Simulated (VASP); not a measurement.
# In4Sb3As (P-43m) in VASP: relaxation of cell and atoms with r2SCAN

Aim: the relaxation of cell and atoms of In4Sb3As with r2SCAN.

Everything below comes from runs of VASP 6.6.1. Logs are shortened: lines on timing, memory, paths and dates and some standing lists are left out, and cuts for length are marked.

## (1) The cell of the first run

The structure is cubic, space group P-43m (No. 215). Conventional cell: a = 6.527 Å, b = 6.527 Å, c = 6.527 Å, α = 90.00°, β = 90.00°, γ = 90.00°. As (site symmetry -43m) has 4 In at 2.73 Å within 3.6 Å. Within 3.6 Å of In (site symmetry 3m) lie 1 As at 2.73 Å and 3 Sb at 2.86 Å. Within 3.8 Å of Sb (site symmetry -42m) lie 4 In at 2.86 Å.

## (2) Relaxation of cell and atoms, r2SCAN

POSCAR reads:

```
In4Sb3As
1.0
    6.5266095512      0.0000000000      0.0000000000
    0.0000000000      6.5266095512      0.0000000000
    0.0000000000      0.0000000000      6.5266095512
As In Sb
1 4 3
Direct
    0.0000000000      0.0000000000      0.0000000000
    0.7584472390      0.7584472390      0.7584472390
    0.2415527610      0.2415527610      0.7584472390
    0.2415527610      0.7584472390      0.2415527610
    0.7584472390      0.2415527610      0.2415527610
    0.5000000000      0.5000000000      0.0000000000
    0.5000000000      0.0000000000      0.5000000000
    0.0000000000      0.5000000000      0.5000000000
```

INCAR.step1 reads:

```
ALGO     = Normal         # electronic algorithm
EDIFF    = 1E-4           # SCF threshold, eV
ENCUT    = 600            # plane-wave cutoff, eV
GGA      = PE             # functional
ISMEAR   = -1             # smearing method
LASPH    = T              # aspherical terms in the spheres
LCHARG   = F              # write CHGCAR
LREAL    = F              # projectors in reciprocal space
LWAVE    = T              # write WAVECAR
NELM     = 100            # most SCF steps
PREC     = Accurate       # precision mode
SIGMA    = 0.02           # smearing width, eV
```

INCAR.step2 reads:

```
ALGO     = Normal         # electronic algorithm
EDIFF    = 1E-6           # SCF threshold, eV
EDIFFG   = -0.005         # ionic threshold
ENCUT    = 600            # plane-wave cutoff, eV
IBRION   = 2              # ionic algorithm
ISIF     = 3              # what is computed and relaxed
ISMEAR   = -1             # smearing method
ISTART   = 1            
LASPH    = T              # aspherical terms in the spheres
LCHARG   = F              # write CHGCAR
LMIXTAU  = T            
LREAL    = F              # projectors in reciprocal space
LWAVE    = F              # write WAVECAR
METAGGA  = R2SCAN         # meta-GGA
NELM     = 100            # most SCF steps
NSW      = 80             # ionic steps
PREC     = Accurate       # precision mode
SIGMA    = 0.02           # smearing width, eV
```

KPOINTS reads:

```
k-points
0
Gamma
  4 4 4
```

Potentials or basis: VASP PAW PBE potentials, release 64 (As, In_d, Sb).

Command:

```sh
$ cat potpaw_PBE.64/As/POTCAR potpaw_PBE.64/In_d/POTCAR potpaw_PBE.64/Sb/POTCAR > POTCAR
$ cp INCAR.step1 INCAR
$ mpirun -np 1 vasp_std > vasp.out
$ cp INCAR.step2 INCAR
$ mpirun -np 1 vasp_std > vasp.out
```

OUTCAR:

```text
EDIFF = 1E-6
   EDIFFG = -0.005
   ENCUT = 600
   IBRION = 2
   ISIF = 3
   ISMEAR = -1
   ISTART = 1
   LASPH = T
   LREAL = F
   METAGGA = R2SCAN
   NELM = 100
   NSW = 80
   PREC = Accurate

 ion  position               nearest neighbor table
   1  0.000  0.000  0.000-   2 2.73   3 2.73   4 2.73   5 2.73
   2  0.758  0.758  0.758-   1 2.73   6 2.86   7 2.86   8 2.86
   3  0.242  0.242  0.758-   1 2.73   6 2.86   7 2.86   8 2.86
   4  0.242  0.758  0.242-   1 2.73   6 2.86   7 2.86   8 2.86
   5  0.758  0.242  0.242-   1 2.73   6 2.86   7 2.86   8 2.86
   6  0.500  0.500  0.000-   2 2.86   3 2.86   4 2.86   5 2.86
   7  0.500  0.000  0.500-   2 2.86   3 2.86   4 2.86   5 2.86
   8  0.000  0.500  0.500-   2 2.86   3 2.86   4 2.86   5 2.86

  LATTYP: Found a simple cubic cell.
 ALAT       =     6.5266095512

  Lattice vectors:

 A1 = (   6.5266095512,   0.0000000000,   0.0000000000)
 A2 = (   0.0000000000,   6.5266095512,   0.0000000000)
 A3 = (   0.0000000000,   0.0000000000,   6.5266095512)

Analysis of symmetry for initial positions (statically):
=====================================================================
 Subroutine PRICEL returns:
 Original cell was already a primitive cell.

 Routine SETGRP: Setting up the symmetry group for a
 simple cubic supercell.

 Subroutine GETGRP returns: Found 24 space group operations
 (whereof 24 operations were pure point group operations)
 out of a pool of 48 trial point group operations.

The static configuration has the point symmetry T_d .

Analysis of symmetry for dynamics (positions and initial velocities):
=====================================================================
 Subroutine PRICEL returns:
 Original cell was already a primitive cell.

 Routine SETGRP: Setting up the symmetry group for a
 simple cubic supercell.

 Subroutine GETGRP returns: Found 24 space group operations
 (whereof 24 operations were pure point group operations)
 out of a pool of 48 trial point group operations.

The dynamic configuration has the point symmetry T_d .

 Subroutine INISYM returns: Found 24 space group operations
 (whereof 24 operations are pure point group operations),
 and found     1 'primitive' translations

----------------------------------------------------------------------------------------

                                     Primitive cell

  volume of cell :     278.0116

  direct lattice vectors                    reciprocal lattice vectors
     6.526609551  0.000000000  0.000000000     0.153218910  0.000000000  0.000000000
     0.000000000  6.526609551  0.000000000     0.000000000  0.153218910  0.000000000
     0.000000000  0.000000000  6.526609551     0.000000000  0.000000000  0.153218910

  length of vectors
     6.526609551  6.526609551  6.526609551     0.153218910  0.153218910  0.153218910

  position of ions in fractional coordinates (direct lattice)
     0.000000000  0.000000000  0.000000000
     0.758447239  0.758447239  0.758447239
     0.241552761  0.241552761  0.758447239
     0.241552761  0.758447239  0.241552761
     0.758447239  0.241552761  0.241552761
     0.500000000  0.500000000  0.000000000
     0.500000000  0.000000000  0.500000000
     0.000000000  0.500000000  0.500000000

  ion indices of the primitive-cell ions
   primitive index   ion index
                 1           1
                 2           2
                 3           3
                 4           4
                 5           5
                 6           6
                 7           7
                 8           8

----------------------------------------------------------------------------------------

 KPOINTS: k-points

Automatic generation of k-mesh.
 Grid dimensions read from file:
 generate k-points for:    4    4    4

 Generating k-lattice:

  Cartesian coordinates                     Fractional coordinates (reciprocal lattice)
     0.038304727  0.000000000  0.000000000     0.250000000  0.000000000  0.000000000
     0.000000000  0.038304727  0.000000000     0.000000000  0.250000000  0.000000000
     0.000000000  0.000000000  0.038304727     0.000000000  0.000000000  0.250000000

  Length of vectors
     0.038304727  0.038304727  0.038304727

  Shift w.r.t. Gamma in fractional coordinates (k-lattice)
     0.000000000  0.000000000  0.000000000

 Subroutine IBZKPT returns following result:
 ===========================================

 Found     10 irreducible k-points:

 Following reciprocal coordinates:
            Coordinates               Weight
  0.000000  0.000000  0.000000      1.000000
  0.250000  0.000000  0.000000      6.000000
  0.500000  0.000000  0.000000      3.000000
  0.250000  0.250000  0.000000     12.000000
  0.500000  0.250000  0.000000     12.000000
  0.500000  0.500000  0.000000      3.000000
  0.250000  0.250000  0.250000      8.000000
  0.500000  0.250000  0.250000     12.000000
  0.500000  0.500000  0.250000      6.000000
  0.500000  0.500000  0.500000      1.000000
   k-points           NKPTS =     10   k-points in BZ     NKDIM =     10   number of bands    NBANDS=     43
   number of dos      NEDOS =    301   number of ions     NIONS =      8
   total plane-waves  NPLWV = 157464
   dimension x,y,z NGX =    54 NGY =   54 NGZ =   54
   dimension x,y,z NGXF=   108 NGYF=  108 NGZF=  108
   ions per type =               1   4   3
   NGX,Y,Z   is equivalent  to a cutoff of  13.75, 13.75, 13.75 a.u.
   NGXF,Y,Z  is equivalent  to a cutoff of  27.51, 27.51, 27.51 a.u.
 SYSTEM =  unknown system
   PREC   = accura    normal or accurate (medium, high low for compatibility)
   ISTART =      1    job   : 0-new  1-cont  2-samecut
   ICHARG =      0    charge: 1-file 2-atom 10-const
   ISPIN  =      1    spin polarized calculation?
   LNONCOLLINEAR =      F non collinear calculations
   LSORBIT =      F    spin-orbit coupling
   LASPH  =      T    aspherical Exc in radial PAW
   ENCUT  =  600.0 eV  44.10 Ry    6.64 a.u.  13.04 13.04 13.04*2*pi/ulx,y,z
   NELM   =    100;   NELMIN=  2; NELMDL=  0     # of ELM steps
   EDIFF  = 0.1E-05   stopping-criterion for ELM
   LREAL  =      F    real-space projection
   EDIFFG = -.5E-02   stopping-criterion for IOM
   NSW    =     80    number of steps for IOM
   IBRION =      2    ionic relax: 0-MD 1-quasi-New 2-CG
   NFREE  =      1    steps in history (QN), initial steepest desc. (CG)
   ISIF   =      3    stress and relaxation
   ISYM   =      2    0-nonsym 1-usesym 2-fastsym
   POTIM  = 0.5000    time-step for ionic-motion
   TEBEG  =    0.0;   TEEND  =   0.0 temperature during run
   PSTRESS=    0.0 pullay stress
   NELECT =      72.0000    total number of electrons
   NUPDOWN=      -1.0000    fix difference up-down
   EMIN   =  10.00;   EMAX   =-10.00  energy-range for DOS
   EFERMI =   0.00;   METHOD = LEGACY
   ISMEAR =    -1;   SIGMA  =   0.02  broadening in eV -4-tet -1-fermi 0-gaus
   EFERMI_NEDOS =   21; number of points for ismear=-14 and -15
   IALGO  =     38    algorithm
   IMIX   =      4    mixing-type and parameters
     AMIX     =   0.40;   BMIX     =  1.00
     AMIX_MAG =   1.60;   BMIX_MAG =  1.00
  volume/ion in A,a.u.               =      34.75       234.51
  Fermi-wavevector in a.u.,A,eV,Ry     =   1.043513  1.971954 14.815659  1.088920
  Thomas-Fermi vector in A             =   2.178226
   LORBIT       =      0    0 simple, 1 ext, 2 COOP (PROOUT), +10 PAW based schemes
   METAGGA = R2SCAN    functional components
   LHFCALC =     F    Hartree Fock is set to
   AEXX    =    0.0000 exact exchange contribution
   IVDW    =     0    specifies the selected vdW correction
   LEPSILON=     F    determine dielectric tensor
   LRPA    =     F    only Hartree local field effects (RPA)
 conjugate gradient relaxation of ions
 non-spin polarized calculation
  energy-cutoff  :      600.00
  volume of cell :      278.01
 maximum number of plane-waves:      9328
 NGX is ok and might be reduce to    54
   NGX = 27   NGY = 27   NGZ = 27

--------------------------------------- Ionic step        1  -------------------------------------------

 number of electron      71.9999978 magnetization

 Free energy of the ion-electron system (eV)
  ---------------------------------------------------
  ext. energy  EPLUGINS =         0.00000000
  ---------------------------------------------------
  free energy    TOTEN  =      -184.16459550 eV

  energy without entropy =     -184.16340151  energy(sigma->0) =     -184.16399851

------------------------ aborting loop because EDIFF is reached ----------------------------------------

  FORCE on cell =-STRESS in cart. coord.  units (eV):
  Direction    XX          YY          ZZ          XY          YZ          ZX
  --------------------------------------------------------------------------------------
  -------------------------------------------------------------------------------------
  Total       -2.6184197     -2.6184197     -2.6184197      0.0000000      0.0000000      0.0000000
  in kB      -15.0899205    -15.0899205    -15.0899205      0.0000000      0.0000000      0.0000000
  external PRESSURE =     -15.0899205 kB  Pullay stress =       0.0000000 kB
[... 279 lines left out ...]
  energy  without entropy=     -184.2115890420  energy(sigma->0) =     -184.21218954

--------------------------------------- Ionic step        8  -------------------------------------------

 number of electron      72.0000017 magnetization

 Free energy of the ion-electron system (eV)
  ---------------------------------------------------
  ext. energy  EPLUGINS =         0.00000000
  ---------------------------------------------------
  free energy    TOTEN  =      -184.21279452 eV

  energy without entropy =     -184.21159383  energy(sigma->0) =     -184.21219417

 E-fermi :   4.4656     XC(G=0):  -9.1813

 val. band max:        4.4517022968   @ k =   0.0000   0.0000   0.0000
 cond. band min:       4.7272880580   @ k =   0.5000   0.5000   0.5000
 fundamental gap:      0.2755857612
 Fermi energy:         4.4656159993

 k-point     1 :       0.0000    0.0000    0.0000
  band No.  band energies     occupation
      1     -10.6743      2.00000
      2     -10.6365      2.00000
      3     -10.6365      2.00000
      4     -10.5523      2.00000
      5     -10.5523      2.00000
      6     -10.5523      2.00000
[... 484 lines left out ...]
  FREE ENERGIE OF THE ION-ELECTRON SYSTEM (eV)
  ---------------------------------------------------
  free  energy   TOTEN  =      -184.2127945177 eV

  energy  without entropy=     -184.2115938272  energy(sigma->0) =     -184.21219417

 reached required accuracy - stopping structural energy minimisation
```

Run time: 63 min. Hardware: 1 thread of Oxide Virtual Turin-like, shared host; peak memory 0.54 GiB.

What came out:

```yaml
Free_energy: -184.2128 eV
Relaxed_volume: 33.54 Å³/atom
Relaxed_cell: a = 6.450 Å, b = 6.450 Å, c = 6.450 Å, α = 90.00°, β = 90.00°, γ = 90.00°
Space_group_after_relaxing_to_0.1_Å: P-43m (No. 215)
Energy_gained_by_relaxing: 6.0 meV/atom
Ionic_steps: 8
Pressure_after_relaxing: 0.0 GPa
Largest_force_after_relaxing: 0.005 eV/Å
Band_gap_on_the_k_mesh: zero (filled and empty bands touch)
```

Forces in eV/Å, atoms in the order of the input:
```
As   0.000  0.000  0.000
In  -0.003 -0.003 -0.003
In   0.003  0.003 -0.003
In   0.003 -0.003  0.003
In  -0.003  0.003  0.003
Sb   0.000  0.000  0.000
Sb   0.000  0.000  0.000
Sb   0.000  0.000  0.000
```

The path:
| step | energy change (eV) | largest force (eV/Å) | pressure (GPa) | volume (Å³) |
| --- | --- | --- | --- | --- |
| 1 | 0.0000 | 0.0001 | -1.51 | 278.01 |
| 2 | -0.0424 | 0.0251 | 0.60 | 265.05 |
| 3 | -0.0481 | 0.0189 | 0.01 | 268.24 |
| 4 | -0.0481 | 0.0185 | -0.01 | 268.44 |
| 5 | -0.0482 | 0.0112 | -0.03 | 268.43 |
| 6 | -0.0482 | 0.0005 | -0.04 | 268.42 |
| 7 | -0.0482 | 0.0066 | 0.01 | 268.22 |
| 8 | -0.0482 | 0.0048 | 0.00 | 268.29 |

Final structure:
```
As In Sb
1.0
     6.44965    0.00000    0.00000
     0.00000    6.44965    0.00000
     0.00000    0.00000    6.44965
As In Sb
1 4 3
Direct
  0.00000 0.00000 0.00000
  0.75867 0.75867 0.75867
  0.24133 0.24133 0.75867
  0.24133 0.75867 0.24133
  0.75867 0.24133 0.24133
  0.50000 0.50000 0.00000
  0.50000 0.00000 0.50000
  0.00000 0.50000 0.50000
```

Caveat: semilocal functionals underestimate gaps, and a narrow one can read as zero; the PAW data sets were made with another functional, which shifts forces and pressure a little; spin-orbit coupling is left out, which moves the levels of the heavy elements.

The gap in the log of VASP goes by the Fermi energy; the results here count the filled bands.